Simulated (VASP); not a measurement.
# MoS2 in VASP: settings compared, part 2 of 2

VASP 6.6.1.

### 5 Single point, PBEsol+U

Contents of INCAR:

```
  PREC = Accurate
  ENCUT = 520
  EDIFF = 1E-6
  ISMEAR = -1
  SIGMA = 0.05
  LREAL = False
  LASPH = True
  NELM = 150
  ALGO = Normal
  ISIF = 2
  LWAVE = False
  LCHARG = False
  LMAXMIX = 4
  LDAU = True
  LDAUTYPE = 2
  LDAUL = 2 -1
  LDAUU = 8 0
  LDAUJ = 0 0
  LDAUPRINT = 1
  GGA = PS
  NBANDS = 20
```

Contents of KPOINTS:

```
regular mesh
0
Gamma
  10 10 10
```

Contents of POSCAR:

```
MoS2
1.0
    1.5800000000      0.9122134253      6.1500000000
   -1.5800000000      0.9122134253      6.1500000000
    0.0000000000     -1.8244268506      6.1500000000
Mo S
1 2
Direct
    0.0000000000      0.0000000000      0.0000000000
    0.4170000000      0.4170000000      0.4170000000
    0.2500000000      0.2500000000      0.2500000000
```

The run is started by

```console
$ cat potpaw_PBE.64/Mo_sv/POTCAR potpaw_PBE.64/S/POTCAR > POTCAR
$ mpirun -np 1 vasp_std > vasp.out
```

It took 4.4 min on 1 thread of Intel Xeon 6975P-C (Granite Rapids), shared host; peak memory 0.37 GiB.

The run converged. Its results:

| Quantity | Value |
| --- | --- |
| Free energy | -13.8876 eV |
| Pressure | 5.9 GPa |
| Largest force | 0.867 eV/Å |
| Band gap on the k mesh | 0.97 eV (least direct gap 1.68 eV) |

Forces in eV/Å, atoms in the order of the input:
```
Mo   0.000  0.000  0.088
S    0.000  0.000  0.779
S    0.000  0.000 -0.867
```

Stress tensor (GPa, compression positive):
```
4.81 0.00 0.00
0.00 4.81 0.00
0.00 0.00 8.04
```

Levels at points of the mesh, in eV from the valence-band top:
```tsv
k point	band 10	band 11	band 12	band 13	band 14	band 15	band 16	band 17
(0.00, 0.00, 0.00)	-2.05	-2.05	-1.24	-1.19	2.24	2.24	2.62	2.62
(0.50, 0.00, 0.00)	-3.81	-2.21	-1.61	-1.54	1.89	2.06	3.62	3.79
(0.50, 0.50, 0.00)	-3.73	-2.79	-1.79	-1.38	1.85	2.19	3.16	4.21
(0.50, 0.50, 0.50)	-3.27	-2.02	-2.02	0.00	2.33	2.33	2.49	2.49
```

Eigenvalues of the final occupation matrices:
```csv
site,spin,trace,eigenvalues
site 1 d,1,1.93,0.37 0.37 0.38 0.38 0.44
site 1 d,2,1.93,0.37 0.37 0.38 0.38 0.44
```

Caveat: the cell stands under pressure; the PAW data sets were made with another functional, which shifts forces and pressure a little.

### 6 Single point, LDA, collinear spin (atoms moved at random)

Contents of INCAR:

```
SYSTEM = MoS2
PREC = Accurate
ENCUT = 500
EDIFF = 1E-6
ISMEAR = 1
SIGMA = 0.05
LREAL = .False.
LASPH = .True.
NELM = 200
ALGO = Normal
ISIF = 2
LWAVE = .False.
LCHARG = .True.
ISPIN = 2
MAGMOM = 1 0 0
LORBIT = 11
LMAXMIX = 4
GGA = CA
LELF = .True.
LVHAR = .True.
NBANDS = 24
GGA_COMPAT = .False.
```

Contents of KPOINTS:

```
regular mesh
0
Gamma
  8 8 8
  0 0 0
```

Contents of POSCAR:

```
MoS2
1.0
    1.5800000000      0.9122134253      6.1500000000
   -1.5800000000      0.9122134253      6.1500000000
    0.0000000000     -1.8244268506      6.1500000000
Mo S
1 2
Direct
    0.0035733908     -0.0006158814     -0.0028045973
    0.4205291095      0.4163806430      0.4141052382
    0.2533134997      0.2490652384      0.2469813591
```

Potentials or basis: VASP PAW LDA potentials, release 64 (Mo_sv, S).

The run is started by

```console
$ cat potpaw_LDA.64/Mo_sv/POTCAR potpaw_LDA.64/S/POTCAR > POTCAR
$ mpirun -np 1 vasp_std > vasp.out
```

It took 39 min on 1 thread of Oxide Virtual Turin-like, shared host; peak memory 0.56 GiB.

It converged, with:

```yaml
Free_energy: -24.4612 eV
Pressure: -2.5 GPa
Largest_force: 0.018 eV/Å
Band_gap_on_the_k_mesh: 0.96 eV (least direct gap 2.03 eV)
Net_moment: 0.00 μB per cell
Valence_electrons_inside_the_program's_atomic_spheres: Mo 12.54; S 3.70
```

Forces on the atoms (eV/Å):
```
Mo   0.000  0.000 -0.005
S    0.001 -0.001  0.018
S   -0.001  0.001 -0.013
```

Stress tensor (GPa, compression positive):
```
-3.26  0.00  0.01
 0.00 -3.26 -0.01
 0.01 -0.01 -1.04
```

Levels at points of the mesh, in eV from the valence-band top:
Spin up:
| k point | band 9 | band 10 | band 11 | band 12 | band 13 | band 14 | band 15 | band 16 | band 17 | band 18 |
| --- | --- | --- | --- | --- | --- | --- | --- | --- | --- | --- |
| (0.00, 0.00, 0.00) | -3.48 | -2.34 | -2.34 | -1.25 | -1.23 | 2.01 | 2.01 | 2.44 | 2.44 | 5.39 |
| (0.50, 0.00, 0.00) | -5.07 | -4.07 | -2.35 | -1.65 | -1.51 | 1.56 | 1.97 | 3.41 | 3.47 | 5.15 |
| (0.00, 0.50, 0.00) | -5.07 | -4.07 | -2.35 | -1.65 | -1.51 | 1.56 | 1.97 | 3.41 | 3.47 | 5.15 |
| (0.00, 0.00, 0.50) | -5.07 | -4.07 | -2.35 | -1.65 | -1.51 | 1.56 | 1.97 | 3.41 | 3.47 | 5.15 |
| (0.50, 0.50, 0.00) | -4.77 | -3.99 | -2.93 | -1.83 | -1.33 | 1.51 | 2.11 | 2.93 | 3.91 | 5.91 |
| (0.50, 0.00, 0.50) | -4.77 | -3.99 | -2.93 | -1.83 | -1.33 | 1.51 | 2.11 | 2.93 | 3.91 | 5.91 |
| (0.00, 0.50, 0.50) | -4.77 | -3.99 | -2.93 | -1.83 | -1.33 | 1.51 | 2.11 | 2.93 | 3.91 | 5.91 |
| (0.50, 0.50, 0.50) | -3.49 | -3.49 | -2.31 | -2.31 | 0.00 | 2.10 | 2.10 | 2.30 | 2.30 | 5.50 |
Spin down:
| k point | band 11 | band 12 | band 13 | band 14 | band 15 | band 16 |
| --- | --- | --- | --- | --- | --- | --- |
| (0.00, 0.00, 0.00) | -2.34 | -1.25 | -1.23 | 2.01 | 2.01 | 2.44 |
| (0.50, 0.00, 0.00) | -2.35 | -1.65 | -1.51 | 1.56 | 1.97 | 3.41 |
| (0.00, 0.50, 0.00) | -2.35 | -1.65 | -1.51 | 1.56 | 1.97 | 3.41 |
| (0.00, 0.00, 0.50) | -2.35 | -1.65 | -1.51 | 1.56 | 1.97 | 3.41 |
| (0.50, 0.50, 0.00) | -2.93 | -1.83 | -1.33 | 1.51 | 2.11 | 2.93 |
| (0.50, 0.00, 0.50) | -2.93 | -1.83 | -1.33 | 1.51 | 2.11 | 2.93 |
| (0.00, 0.50, 0.50) | -2.93 | -1.83 | -1.33 | 1.51 | 2.11 | 2.93 |
| (0.50, 0.50, 0.50) | -2.31 | -2.31 | 0.00 | 2.10 | 2.10 | 2.30 |

Caveat: the cell differs from its parent crystal (atoms moved at random). A k mesh can miss the band edges.

### 7 Summary

| level | potentials or basis | spin | U | cell | k mesh | cutoff (eV) | smearing | gap on the mesh (eV) | pressure (GPa) | largest force (eV/Å) |
| --- | --- | --- | --- | --- | --- | --- | --- | --- | --- | --- |
| PBEsol+U | VASP PAW PBE potentials, release 64 (Mo_sv, S) | off | Mo d U = 2.0 eV | as given, atomic positions A | 10 × 10 × 10 | 520 | fermi-dirac 0.05 eV | 0.93 | 1.5 | 0.39 |
| PBEsol+U | VASP PAW PBE potentials, release 64 (Mo_sv, S) | off | Mo d U = 4.0 eV | as given, atomic positions A | 10 × 10 × 10 | 520 | fermi-dirac 0.05 eV | 0.95 | 2.8 | 0.54 |
| PBEsol+U | VASP PAW PBE potentials, release 64 (Mo_sv, S) | off | Mo d U = 6.0 eV | as given, atomic positions A | 10 × 10 × 10 | 520 | fermi-dirac 0.05 eV | 0.98 | 4.2 | 0.69 |
| PBEsol+U | VASP PAW PBE potentials, release 64 (Mo_sv, S) | off | Mo d U = 8.0 eV | as given, atomic positions A | 10 × 10 × 10 | 520 | fermi-dirac 0.05 eV | 0.97 | 5.9 | 0.87 |
| LDA | VASP PAW LDA potentials, release 64 (Mo_sv, S) | collinear | - | as given, atomic positions B | 8 × 8 × 8 | 500 | methfessel-paxton 0.05 eV | 0.96 | -2.5 | 0.02 |

Alike in all rows: task single point.

Caveats: the PAW data sets were made with another functional, which shifts forces and pressure a little (at least some runs); the cell stands under pressure (at least some runs).

Absolute energies hang on the potentials; compare differences alone.
